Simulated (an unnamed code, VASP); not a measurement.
## Two plane-wave programs on BN

Contents of INCAR:

```
ALGO = Normal
EDIFF = 1E-6
ENCUT = 910
GGA_COMPAT = False
ISIF = 2
ISMEAR = 0
LASPH = True
LCHARG = False
LREAL = False
LWAVE = False
NBANDS = 16
NELM = 120
PREC = Accurate
SIGMA = 0.1
```

Contents of KPOINTS:

```
k-points
0
Gamma
  9 9 4
```

File POSCAR:

```
BN
1.0
    2.5539396000      0.0000000000      0.0000000000
   -1.2769698000      2.2117765700      0.0000000000
    0.0000000000      0.0000000000      4.2268550000
B N
2 2
Direct
    0.6666666700      0.3333333300      0.9997240000
    0.3333333300      0.6666666700      0.4997240000
    0.6666666700      0.3333333300      0.6252760000
    0.3333333300      0.6666666700      0.1252760000
```

Input for the unnamed code:

```yaml
crystal:
  lattice:
    - [2.5539396, 0.0, 0.0]
    - [-1.2769698, 2.21177657, 0.0]
    - [0.0, 0.0, 4.226855]
  atoms:
    - { symbol: B, position: [0.66666667, 0.33333333, 0.999724] }
    - { symbol: B, position: [0.33333333, 0.66666667, 0.499724] }
    - { symbol: "N", position: [0.66666667, 0.33333333, 0.625276] }
    - { symbol: "N", position: [0.33333333, 0.66666667, 0.125276] }
basis:
  ecutwfc: 600.0
kpoints:
  mp_grid: { grid: [9, 9, 4] }
hamiltonian:
  xc: lda
  pseudopotentials: { kind: paw, paw: { folder: soft_1 } }
scf:
  occupations: { method: gaussian, width: 0.1 }
output:
  forces: true
  stress: true
  eigenvalues: true
```

Alike in both runs: task single point; functional LDA; k mesh 9 × 9 × 4; occupations gaussian, width 0.1 eV; no spin polarisation.

|  | VASP | unnamed code |
| --- | --- | --- |
| version | VASP 6.6.1 | unnamed code |
| potentials or method | VASP PAW LDA potentials, release 64 (B_h, N_h), cutoff 910 eV | scalar-relativistic, plane waves, PAW |
| valence electrons in the cell | 16 | 16 |

The unnamed code gave:

| Quantity | Value |
| --- | --- |
| gap on the k mesh at the Fermi level (eV) | 4.98 |
| least direct gap on the mesh (eV) | 8.10 |
| rms of the force components (eV/Å) | 0.014 |

What did VASP give for the same quantities?

gap on the k mesh at the Fermi level (eV): 4.97; least direct gap on the mesh (eV): 8.10; rms of the force components (eV/Å): 0.012.

LDA's correlation is that of Perdew and Zunger in VASP and of Perdew and Wang (1992) in the unnamed code. Atom by atom the forces differ by 0.002 eV/Å (rms over components).

Noted on VASP's run: the cutoff is short for stress, so the pressure is rough.

Time and hardware:

- unnamed code: 1.3 s of wall time on 2 threads of an AMD EPYC 7R43 (Zen 3), started by `dft run input.yaml --threads 2 --pin off --max-ram 6144MiB --backend cpu --events-out ev --progress --plain --runs-dir out`.

Each run was timed once on a host shared with other jobs, which can slow it. A run may also have computed things that aren't shown. The unnamed code was a development build.
